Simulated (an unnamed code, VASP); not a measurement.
Two plane-wave programs on W

Contents of POSCAR:

```
W
1.0
    3.0733490381      0.0000000000      0.0000000000
    0.0000000000      3.0733490381      0.0000000000
    0.0000000000      0.0000000000      3.0733490381
W
2
Direct
    0.0000000000      0.0000000000      0.0000000000
    0.5000000000      0.5000000000      0.5000000000
```

The input INCAR.step1:

```
SYSTEM = W
  PREC = Accurate
  ENCUT = 520
  ISMEAR = 0
  SIGMA = 0.1
  LREAL = .FALSE.
  LASPH = .TRUE.
  NELM = 80
  NBANDS = 21
  GGA = PE
  ALGO = Normal
  EDIFF = 1E-4
  LWAVE = .TRUE.
  LCHARG = .FALSE.
```

INCAR.step2

```
SYSTEM = W
  PREC = Accurate
  ENCUT = 520
  EDIFF = 1E-6
  ISMEAR = 0
  SIGMA = 0.1
  LREAL = .FALSE.
  LASPH = .TRUE.
  NELM = 80
  ALGO = Normal
  ISIF = 2
  LWAVE = .FALSE.
  LCHARG = .TRUE.
  METAGGA = R2SCAN
  LMIXTAU = .TRUE.
  LELF = .TRUE.
  LVHAR = .TRUE.
  NBANDS = 21
  ISTART = 1
```

Contents of KPOINTS:

```
Automatic mesh
0
G
  16 16 16
  0 0 0
```

Input for the unnamed code:

```yaml
crystal:
  lattice:
    - [3.0733490381, 0.0, 0.0]
    - [0.0, 3.0733490381, 0.0]
    - [0.0, 0.0, 3.0733490381]
  atoms:
    - { symbol: W, position: [0.0, 0.0, 0.0] }
    - { symbol: W, position: [0.5, 0.5, 0.5] }
basis:
  ecutwfc: 500
kpoints:
  mp_grid: { grid: [16, 16, 16] }
hamiltonian:
  xc: r2scan
scf:
  occupations: { method: gaussian, width: 0.1 }
output:
  forces: true
  stress: true
  eigenvalues: true
```

Change from the starting cell: equal strain along all axes, cell held, atoms relaxed: -3.0 %.

Alike in both runs: task single point; functional r2SCAN; k mesh 16 × 16 × 16; occupations gaussian, width 0.1 eV; no spin polarisation.

|  | VASP | unnamed code |
| --- | --- | --- |
| version | VASP 6.6.1 | unnamed code |
| potentials or method | VASP PAW PBE potentials, release 64 (W_sv) | scalar-relativistic, plane waves, PAW |
| plane-wave cutoff (eV) | 520 | 500 |
| valence electrons in the cell | 28 | 28 |

VASP gave:

- gap on the k mesh at the Fermi level (eV): none
- pressure (GPa): 37.2

Question: What did the unnamed code give for the same quantities?

Answer: gap on the k mesh at the Fermi level (eV): none; pressure (GPa): 35.3.

VASP's potentials were made for PBE, not for r2SCAN. A gap of «none» marks a metal or a gap that the smearing closes. Both programs put the cell under a high pressure, so it lies far from rest at this level. The functional is the same, so the differences come from potentials, cutoffs and numerics.

Spin-orbit coupling is off throughout.

Time and hardware:

|  | unnamed code | VASP |
| --- | --- | --- |
| wall time | 17 s | not given |
| run on | 1 thread | 1 core |
| processor | Intel Xeon at 2.5 GHz (Skylake/Cascade Lake) | Intel Xeon Platinum 8559C (Emerald Rapids) |
| launch command | `dft run input.yaml --threads 1 --pin off --max-ram 2560MiB --backend cpu --events-out ev --progress --plain --runs-dir out` | `mpirun -np 1 vasp_std > vasp.out` |

Each run was timed once on a shared host, so it is rough. A time includes anything else that the run computed. The unnamed code was a development build. These times show the scale of the cost.
